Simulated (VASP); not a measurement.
Mg6ZrN:

```
Mg Zr N
1.0
     4.96365    0.00000    0.00000
     0.00000    4.96365    0.00000
     0.00000    0.00000    4.96365
Mg Zr N
6 1 1
Direct
  0.00000 0.50000 0.74945
  0.50000 0.25055 0.00000
  0.74945 0.00000 0.50000
  0.00000 0.50000 0.25055
  0.50000 0.74945 0.00000
  0.25055 0.00000 0.50000
  0.00000 0.00000 0.00000
  0.50000 0.50000 0.50000
```

The cell was generated, and may not be a known phase.

```yaml
Program: VASP 6.6.1
Task: relaxation of cell and atoms
Functional: PBE
Potentials_or_basis: VASP PAW PBE potentials, release 64 (Mg, Zr_sv, N)
Cutoff: 600 eV
k_mesh: 3 × 3 × 3
Occupations: gaussian, width 0.2 eV
Spin: no spin polarisation
```

At the start: pressure 23.1 GPa; volume 15.29 Å³/atom.

Problem. Where does the relaxation end?

Solution. Over 6 steps the energy falls by 299.8 meV/atom and the volume is 20.49 Å³/atom (+34.1 %); space group Pm-3 (No. 200, to 0.1 Å) before and after.

Step by step:
| step | energy change (eV) | largest force (eV/Å) | pressure (GPa) | volume (Å³) |
| --- | --- | --- | --- | --- |
| 1 | 0.0000 | 1.0696 | 23.09 | 122.29 |
| 2 | -2.3486 | 0.4397 | -0.82 | 165.57 |
| 3 | -2.3659 | 0.3570 | 0.50 | 160.86 |
| 4 | -2.3659 | 0.3729 | 0.25 | 161.70 |
| 5 | -2.3935 | 0.1510 | -0.05 | 163.09 |
| 6 | -2.3981 | 0.0201 | -0.22 | 163.94 |

Final structure:
```cif
data_structure
_symmetry_space_group_name_H-M 'P 1'
_symmetry_Int_Tables_number 1
_cell_length_a 5.4730
_cell_length_b 5.4730
_cell_length_c 5.4730
_cell_angle_alpha 90.000
_cell_angle_beta 90.000
_cell_angle_gamma 90.000
_cell_volume 163.94
loop_
_atom_site_label
_atom_site_type_symbol
_atom_site_fract_x
_atom_site_fract_y
_atom_site_fract_z
_atom_site_occupancy
Mg1 Mg 0.00000 0.50000 0.74487 1
Mg2 Mg 0.50000 0.25513 0.00000 1
Mg3 Mg 0.74487 0.00000 0.50000 1
Mg4 Mg 0.00000 0.50000 0.25513 1
Mg5 Mg 0.50000 0.74487 0.00000 1
Mg6 Mg 0.25513 0.00000 0.50000 1
Zr1 Zr 0.00000 0.00000 0.00000 1
N1 N 0.50000 0.50000 0.50000 1
```

Caveat: the k points lie up to 0.38 Å⁻¹ apart in the final cell, too coarse for converged energies and pressures of a metal; the volume moved by over 15 % at a fixed basis, so the end points are rough.

Timing: the PBE cell relaxation behind this (8 atoms in its input) took 91 s of wall time on one MPI rank of Intel Xeon 8481C. Launch command: `mpirun -np 1 vasp_std > vasp.out`. The host was shared with other jobs.
